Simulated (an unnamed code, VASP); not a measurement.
**Two plane-wave programs on CaO**

INCAR

```
PREC = Accurate ; ENCUT = 520
EDIFF = 1E-6 ; ISMEAR = -1
SIGMA = 0.02 ; LREAL = False
LASPH = True ; NELM = 60
ALGO = Normal ; ISIF = 2
LWAVE = False ; LCHARG = True
GGA = PE ; LELF = True
LVHAR = True ; NBANDS = 15
```

File KPOINTS:

```
Automatic mesh
0
Gamma
  10 10 10
```

Contents of POSCAR:

```
CaO
1.0
    0.0000000000      2.3975473881      2.3975473881
    2.3975473881      0.0000000000      2.3975473881
    2.3975473881      2.3975473881      0.0000000000
Ca O
1 1
Direct
    0.0000000000      0.0000000000      0.0000000000
    0.5000000000      0.5000000000      0.5000000000
```

Input for the unnamed code:

```yaml
crystal:
  lattice:
    - [0.0, 2.3975473881, 2.3975473881]
    - [2.3975473881, 0.0, 2.3975473881]
    - [2.3975473881, 2.3975473881, 0.0]
  atoms:
    - { symbol: Ca, position: [0.0, 0.0, 0.0] }
    - { symbol: O, position: [0.5, 0.5, 0.5] }
kpoints:
  mp_grid: { grid: [10, 10, 10] }
  band_path:
    path:
      - [[0.0, 0.0, 0.0], [0.5, -1.989322100638e-34, 0.5], [0.625, 0.25, 0.625]]
      - [[0.375, 0.375, 0.75], [0.0, 0.0, 0.0], [0.5, 0.5, 0.5], [0.5, 0.25, 0.75], [0.5, -1.989322100638e-34, 0.5]]
    npoints: 10
hamiltonian:
  xc: pbe
scf:
  occupations: { method: fermi_dirac, width: 0.02 }
  n_extra_bands: 4
output:
  forces: true
  stress: true
  eigenvalues: true
```

Alike in both runs: task single point; functional PBE; k mesh 10 × 10 × 10; occupations fermi-dirac, width 0.02 eV; no spin polarisation.

|  | VASP | unnamed code |
| --- | --- | --- |
| version | VASP 6.6.1 | unnamed code |
| potentials or method | VASP PAW PBE potentials, release 64 (Ca_sv, O) | plane waves, PAW |
| plane-wave cutoff (eV) | 520 | 420 |
| valence electrons in the cell | 16 | 16 |

```csv
,VASP,unnamed code,unnamed code less VASP
gap on the k mesh at the Fermi level (eV),3.63,3.65,+0.020
pressure (GPa),3.1,2.5,-0.59
```

Cost of the runs:

|  | unnamed code | VASP |
| --- | --- | --- |
| wall time | 0.92 s | not given |
| run on | 1 thread | 1 core |
| processor | Intel Xeon 6975P-C (Granite Rapids) | Intel Xeon Platinum 8259CL (Skylake/Cascade Lake) |
| launch command | `dft run input.yaml --threads 1 --pin off --max-ram 2304MiB --backend cpu --events-out ev --progress --plain --runs-dir out` | `mpirun -np 1 vasp_std > vasp.out` |

Each run was timed once on a shared host, so it is rough. A time includes anything else that the run computed. The unnamed code was a development build. These times show the scale of the cost.
